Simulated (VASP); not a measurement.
# YbN (F-43m) in VASP: single point with PBE+U

Aim: the single point of YbN with PBE+U.

Everything below comes from runs of VASP 6.6.1. Logs are shortened: lines on timing, memory, paths and dates and some standing lists are left out, and cuts for length are marked.

## (1) The cell of the first run

The structure is cubic, space group F-43m (No. 216). Conventional cell: a = 5.306 Å, b = 5.306 Å, c = 5.306 Å, α = 90.00°, β = 90.00°, γ = 90.00°. Yb (site symmetry -43m) has 4 N at 2.30 Å within 3.0 Å. N (site symmetry -43m) has 4 Yb at 2.30 Å within 3.0 Å.

## (2) Single point, PBE+U, collinear spin, ferromagnetic start

The input, INCAR:

```
PREC = Accurate
ENCUT = 600
EDIFF = 1E-6
ISMEAR = 0
SIGMA = 0.05
LREAL = False
LASPH = True
NELM = 200
ALGO = Normal
ISIF = 2
LWAVE = False
LCHARG = False
ISPIN = 2
MAGMOM = 1.08 0.01
LORBIT = 11
LMAXMIX = 6
LDAU = True
LDAUTYPE = 2
LDAUL = 3 -1
LDAUU = 6 0
LDAUJ = 0 0
LDAUPRINT = 1
GGA = PE
NBANDS = 26
GGA_COMPAT = False
```

The input, KPOINTS:

```
regular mesh
0
Gamma
  6 6 6
```

The input, POSCAR:

```
YbN
1.0
    0.0000000000      2.6528496000      2.6528496000
    2.6528496000      0.0000000000      2.6528496000
    2.6528496000      2.6528496000      0.0000000000
Yb N
1 1
Direct
    0.0000000000      0.0000000000      0.0000000000
    0.2500000000      0.2500000000      0.2500000000
```

Potentials or basis: VASP PAW PBE potentials, release 64 (Yb, N).

Started as:

```bash
> cat potpaw_PBE.64/Yb/POTCAR potpaw_PBE.64/N/POTCAR > POTCAR
> mpirun -np 1 vasp_std > vasp.out
```

OUTCAR:

```text
PREC = Accurate
   ENCUT = 600
   EDIFF = 1E-6
   ISMEAR = 0
   LREAL = False
   LASPH = True
   NELM = 200
   ISIF = 2
   ISPIN = 2
   LORBIT = 11
   GGA = PE

 ion  position               nearest neighbor table
   1  0.000  0.000  0.000-   2 2.30   2 2.30   2 2.30   2 2.30
   2  0.250  0.250  0.250-   1 2.30   1 2.30   1 2.30   1 2.30

  LATTYP: Found a face centered cubic cell.
 ALAT       =     5.3056992000

  Lattice vectors:

 A1 = (   0.0000000000,   2.6528496000,   2.6528496000)
 A2 = (   2.6528496000,   0.0000000000,   2.6528496000)
 A3 = (   2.6528496000,   2.6528496000,   0.0000000000)

Analysis of symmetry for initial positions (statically):
=====================================================================
 Subroutine PRICEL returns:
 Original cell was already a primitive cell.

 Routine SETGRP: Setting up the symmetry group for a
 face centered cubic supercell.

 Subroutine GETGRP returns: Found 24 space group operations
 (whereof 24 operations were pure point group operations)
 out of a pool of 48 trial point group operations.

The static configuration has the point symmetry T_d .

Analysis of symmetry for dynamics (positions and initial velocities):
=====================================================================
 Subroutine PRICEL returns:
 Original cell was already a primitive cell.

 Routine SETGRP: Setting up the symmetry group for a
 face centered cubic supercell.

 Subroutine GETGRP returns: Found 24 space group operations
 (whereof 24 operations were pure point group operations)
 out of a pool of 48 trial point group operations.

The dynamic configuration has the point symmetry T_d .

Analysis of structural, dynamic, and magnetic symmetry:
=====================================================================
 Subroutine PRICEL returns:
 Original cell was already a primitive cell.

 Routine SETGRP: Setting up the symmetry group for a
 face centered cubic supercell.

 Subroutine GETGRP returns: Found 24 space group operations
 (whereof 24 operations were pure point group operations)
 out of a pool of 48 trial point group operations.

The overall configuration has the point symmetry T_d .

 Subroutine INISYM returns: Found 24 space group operations
 (whereof 24 operations are pure point group operations),
 and found     1 'primitive' translations

----------------------------------------------------------------------------------------

                                     Primitive cell

  volume of cell :      37.3394

  direct lattice vectors                    reciprocal lattice vectors
     0.000000000  2.652849600  2.652849600    -0.188476573  0.188476573  0.188476573
     2.652849600  0.000000000  2.652849600     0.188476573 -0.188476573  0.188476573
     2.652849600  2.652849600  0.000000000     0.188476573  0.188476573 -0.188476573

  length of vectors
     3.751695883  3.751695883  3.751695883     0.326451000  0.326451000  0.326451000

  position of ions in fractional coordinates (direct lattice)
     0.000000000  0.000000000  0.000000000
     0.250000000  0.250000000  0.250000000

  ion indices of the primitive-cell ions
   primitive index   ion index
                 1           1
                 2           2

----------------------------------------------------------------------------------------

 KPOINTS: regular mesh

Automatic generation of k-mesh.
 Grid dimensions read from file:
 generate k-points for:    6    6    6

 Generating k-lattice:
[... 59 lines left out ...]
   ISIF   =      2    stress and relaxation
   ISYM   =      2    0-nonsym 1-usesym 2-fastsym
   POTIM  = 0.5000    time-step for ionic-motion
   TEBEG  =    0.0;   TEEND  =   0.0 temperature during run
   PSTRESS=    0.0 pullay stress
   NELECT =      29.0000    total number of electrons
   NUPDOWN=      -1.0000    fix difference up-down
   EMIN   =  10.00;   EMAX   =-10.00  energy-range for DOS
   EFERMI =   0.00;   METHOD = LEGACY
   ISMEAR =     0;   SIGMA  =   0.05  broadening in eV -4-tet -1-fermi 0-gaus
   EFERMI_NEDOS =   21; number of points for ismear=-14 and -15
   IALGO  =     38    algorithm
   IMIX   =      4    mixing-type and parameters
     AMIX     =   0.40;   BMIX     =  1.00
     AMIX_MAG =   1.60;   BMIX_MAG =  1.00
  volume/ion in A,a.u.               =      18.67       125.99
  Fermi-wavevector in a.u.,A,eV,Ry     =   1.504821  2.843700 30.810210  2.264487
  Thomas-Fermi vector in A             =   2.615751
   LORBIT       =     11    0 simple, 1 ext, 2 COOP (PROOUT), +10 PAW based schemes
 LDA+U is selected, type is set to LDAUTYPE =  2
   angular momentum for each species LDAUL =     3   -1
   U (eV)           for each species LDAUU =   6.0  0.0
   J (eV)           for each species LDAUJ =   0.0  0.0
   GGA     = PE    functional components
   LHFCALC =     F    Hartree Fock is set to
   AEXX    =    0.0000 exact exchange contribution
   IVDW    =     0    specifies the selected vdW correction
   LEPSILON=     F    determine dielectric tensor
   LRPA    =     F    only Hartree local field effects (RPA)
 spin polarized calculation
 Gauss-broadening in eV      SIGMA  =   0.05
  energy-cutoff  :      600.00
  volume of cell :       37.34
 maximum number of plane-waves:      1267
 NGX is ok and might be reduce to    30

atom =   1  type =  1  l = 3

 onsite density matrix

spin component  1

  0.9994 -0.0000 -0.0008 -0.0000  0.0000 -0.0000 -0.0000
 -0.0000  0.9961  0.0000 -0.0000  0.0000  0.0000 -0.0000
 -0.0008  0.0000  0.9998  0.0000 -0.0000 -0.0000  0.0000
 -0.0000 -0.0000  0.0000  0.9988  0.0000 -0.0000 -0.0000
  0.0000  0.0000 -0.0000  0.0000  0.9998  0.0000  0.0008
 -0.0000  0.0000 -0.0000 -0.0000  0.0000  1.0004  0.0000
 -0.0000 -0.0000  0.0000 -0.0000  0.0008  0.0000  0.9994

spin component  2

  0.9389 -0.0000  0.0663 -0.0000 -0.0000  0.0000 -0.0000
 -0.0000  0.9892  0.0000  0.0000  0.0000 -0.0000 -0.0000
  0.0663  0.0000  0.9046 -0.0000 -0.0000  0.0000 -0.0000
 -0.0000  0.0000 -0.0000  0.9903  0.0000  0.0000  0.0000
 -0.0000  0.0000 -0.0000  0.0000  0.9046  0.0000 -0.0663
  0.0000 -0.0000  0.0000  0.0000  0.0000  0.8532 -0.0000
 -0.0000 -0.0000 -0.0000  0.0000 -0.0663 -0.0000  0.9389

 occupancies and eigenvectors

  o =  0.8532  v =  0.0000  0.0000  0.0000  0.0000  0.0000  0.0000  0.0000  0.6124  0.0000 -0.7906  0.0000  0.0000 -0.0000  0.0000      0.0000  0.0000  0.0000  0.0000  0.0000  0.0000  0.0000  0.0000  0.0000  0.0000  0.0000  0.0000  0.0000  0.0000
  o =  0.8532  v =  0.0000  0.0000  0.0000  0.0000  0.0000  0.0000  0.0000  0.0000  0.0000 -0.0000  0.0000 -0.7894  0.0539 -0.6115      0.0000  0.0000  0.0000  0.0000  0.0000  0.0000  0.0000  0.0000  0.0000  0.0000  0.0000  0.0000  0.0000  0.0000
  o =  0.8532  v =  0.0000  0.0000  0.0000  0.0000  0.0000  0.0000  0.0000  0.0000  0.0000  0.0000  0.0000 -0.0426 -0.9985 -0.0330      0.0000  0.0000  0.0000  0.0000  0.0000  0.0000  0.0000  0.0000  0.0000  0.0000  0.0000  0.0000  0.0000  0.0000
  o =  0.9892  v =  0.0000  0.0000  0.0000  0.0000  0.0000  0.0000  0.0000  0.0000 -1.0000 -0.0000 -0.0000  0.0000 -0.0000 -0.0000      0.0000  0.0000  0.0000  0.0000  0.0000  0.0000  0.0000  0.0000  0.0000  0.0000  0.0000  0.0000  0.0000  0.0000
  o =  0.9903  v =  0.0000  0.0000  0.0000  0.0000  0.0000  0.0000  0.0000 -0.7906  0.0000 -0.6124  0.0000  0.0000 -0.0000  0.0000      0.0000  0.0000  0.0000  0.0000  0.0000  0.0000  0.0000  0.0000  0.0000  0.0000  0.0000  0.0000  0.0000  0.0000
  o =  0.9903  v =  0.0000  0.0000  0.0000  0.0000  0.0000  0.0000  0.0000  0.0000  0.0000 -0.0000 -0.0413  0.6118  0.0000 -0.7899      0.0000  0.0000  0.0000  0.0000  0.0000  0.0000  0.0000  0.0000  0.0000  0.0000  0.0000  0.0000  0.0000  0.0000
  o =  0.9903  v =  0.0000  0.0000  0.0000  0.0000  0.0000  0.0000  0.0000  0.0000  0.0000 -0.0000 -0.9991 -0.0253 -0.0000  0.0327      0.0000  0.0000  0.0000  0.0000  0.0000  0.0000  0.0000  0.0000  0.0000  0.0000  0.0000  0.0000  0.0000  0.0000
  o =  0.9961  v =  0.0000  1.0000 -0.0000 -0.0000  0.0000  0.0000  0.0000  0.0000  0.0000  0.0000  0.0000  0.0000  0.0000  0.0000      0.0000  0.0000  0.0000  0.0000  0.0000  0.0000  0.0000  0.0000  0.0000  0.0000  0.0000  0.0000  0.0000  0.0000
  o =  0.9988  v =  0.0000 -0.0000 -0.0000 -0.9567 -0.1782 -0.0000  0.2301  0.0000  0.0000  0.0000  0.0000  0.0000  0.0000  0.0000      0.0000  0.0000  0.0000  0.0000  0.0000  0.0000  0.0000  0.0000  0.0000  0.0000  0.0000  0.0000  0.0000  0.0000
  o =  0.9988  v =  0.0000  0.0000 -0.0000  0.2910 -0.5859 -0.0000  0.7563  0.0000  0.0000  0.0000  0.0000  0.0000  0.0000  0.0000      0.0000  0.0000  0.0000  0.0000  0.0000  0.0000  0.0000  0.0000  0.0000  0.0000  0.0000  0.0000  0.0000  0.0000
  o =  0.9988  v = -0.7906 -0.0000 -0.6124 -0.0000  0.0000 -0.0000 -0.0000  0.0000  0.0000  0.0000  0.0000  0.0000  0.0000  0.0000      0.0000  0.0000  0.0000  0.0000  0.0000  0.0000  0.0000  0.0000  0.0000  0.0000  0.0000  0.0000  0.0000  0.0000
  o =  1.0004  v =  0.0000 -0.0000 -0.0000 -0.0000  0.6322  0.6004  0.4897  0.0000  0.0000  0.0000  0.0000  0.0000  0.0000  0.0000      0.0000  0.0000  0.0000  0.0000  0.0000  0.0000  0.0000  0.0000  0.0000  0.0000  0.0000  0.0000  0.0000  0.0000
  o =  1.0004  v =  0.6124 -0.0000 -0.7906 -0.0000  0.0000 -0.0000 -0.0000  0.0000  0.0000  0.0000  0.0000  0.0000  0.0000  0.0000      0.0000  0.0000  0.0000  0.0000  0.0000  0.0000  0.0000  0.0000  0.0000  0.0000  0.0000  0.0000  0.0000  0.0000
  o =  1.0004  v =  0.0000  0.0000  0.0000  0.0000  0.4746 -0.7997  0.3677  0.0000  0.0000  0.0000  0.0000  0.0000  0.0000  0.0000      0.0000  0.0000  0.0000  0.0000  0.0000  0.0000  0.0000  0.0000  0.0000  0.0000  0.0000  0.0000  0.0000  0.0000

 number of electron      29.0000004 magnetization       1.0015365

 Free energy of the ion-electron system (eV)
  ---------------------------------------------------
  ext. energy  EPLUGINS =         0.00000000
  ---------------------------------------------------
  free energy    TOTEN  =       -12.07566735 eV

  energy without entropy =      -12.07161434  energy(sigma->0) =      -12.07364084

 E-fermi :   0.6874     XC(G=0): -10.2497

 val. band max:        0.6495875908   @ k =  -0.3333   0.3333   0.0000
 cond. band min:       0.6948555930   @ k =   0.3333   0.1667   0.0000
 fundamental gap:      0.0452680022
 Fermi energy:         0.6874489597

 spin component 1

 k-point     1 :       0.0000    0.0000    0.0000
  band No.  band energies     occupation
      1     -48.9262      1.00000
      2     -21.0681      1.00000
      3     -21.0681      1.00000
      4     -21.0681      1.00000
      5     -11.9176      1.00000
      6      -1.4237      1.00000
[... 453 lines left out ...]
     25      19.0421      0.00000
     26      19.5359      0.00000
 Fermi energy:         0.6874489597

 spin component 2

 k-point     1 :       0.0000    0.0000    0.0000
  band No.  band energies     occupation
      1     -48.7133      1.00000
      2     -20.9220      1.00000
      3     -20.9220      1.00000
      4     -20.9220      1.00000
      5     -11.2769      1.00000
      6      -1.0065      1.00000
[... 453 lines left out ...]
     25      19.1615      0.00000
     26      19.8832      0.00000

------------------------ aborting loop because EDIFF is reached ----------------------------------------

  FORCE on cell =-STRESS in cart. coord.  units (eV):
  Direction    XX          YY          ZZ          XY          YZ          ZX
  --------------------------------------------------------------------------------------
  -------------------------------------------------------------------------------------
  Total       -1.0847969     -1.0847969     -1.0847969     -0.0000000      0.0000000      0.0000000
  in kB      -46.5469380    -46.5469380    -46.5469380     -0.0000000      0.0000000      0.0000000
  external PRESSURE =     -46.5469380 kB  Pullay stress =       0.0000000 kB

 VOLUME and BASIS-vectors are now :
 -----------------------------------------------------------------------------
  energy-cutoff  :      600.00
  volume of cell :       37.34
      direct lattice vectors                 reciprocal lattice vectors
     0.000000000  2.652849600  2.652849600    -0.188476573  0.188476573  0.188476573
     2.652849600  0.000000000  2.652849600     0.188476573 -0.188476573  0.188476573
     2.652849600  2.652849600  0.000000000     0.188476573  0.188476573 -0.188476573

 POSITION                                       TOTAL-FORCE (eV/Angst)
 -----------------------------------------------------------------------------------
      0.00000      0.00000      0.00000         0.000000      0.000000      0.000000
      1.32642      1.32642      1.32642        -0.000000     -0.000000     -0.000000
 -----------------------------------------------------------------------------------
    total drift:                                0.000000      0.000000      0.000000

  FREE ENERGIE OF THE ION-ELECTRON SYSTEM (eV)
  ---------------------------------------------------
  free  energy   TOTEN  =       -12.0756673490 eV

  energy  without entropy=      -12.0716143374  energy(sigma->0) =      -12.07364084

 total charge

# of ion       s       p       d       f       tot
--------------------------------------------------
    1        2.162   6.080   0.540  13.500  22.283
    2        1.266   2.344   0.000   0.000   3.610
--------------------------------------------------
tot          3.427   8.424   0.540  13.500  25.892

 magnetization (x)

# of ion       s       p       d       f       tot
--------------------------------------------------
    1       -0.002   0.022   0.020   0.473   0.512
    2        0.008   0.350   0.000   0.000   0.358
--------------------------------------------------
tot          0.006   0.371   0.020   0.473   0.870
```

Wall time 88 s (1 thread of Intel Xeon 8481C, shared host); peak memory 0.22 GiB.

Results:

```
Free energy                                           : -12.0757 eV
Pressure                                              : -4.7 GPa
Band gap on the k mesh                                : zero (filled and empty bands overlap)
Net moment                                            : 1.00 μB per cell
Site moments                                          : Yb +0.51; N +0.36 μB
Valence electrons inside the program's atomic spheres : Yb 22.28; N 3.61
```

Eigenvalues of the final occupation matrices:
| site | spin | trace | eigenvalues |
| --- | --- | --- | --- |
| site 1 f | 1 | 6.99 | 1.00 1.00 1.00 1.00 1.00 1.00 1.00 |
| site 1 f | 2 | 6.52 | 0.85 0.85 0.85 0.99 0.99 0.99 0.99 |

Caveat: the cell stands under tension; spin-orbit coupling is left out, which moves the levels of the heavy elements.

The gap in the log of VASP goes by the Fermi energy; the results here count the filled bands.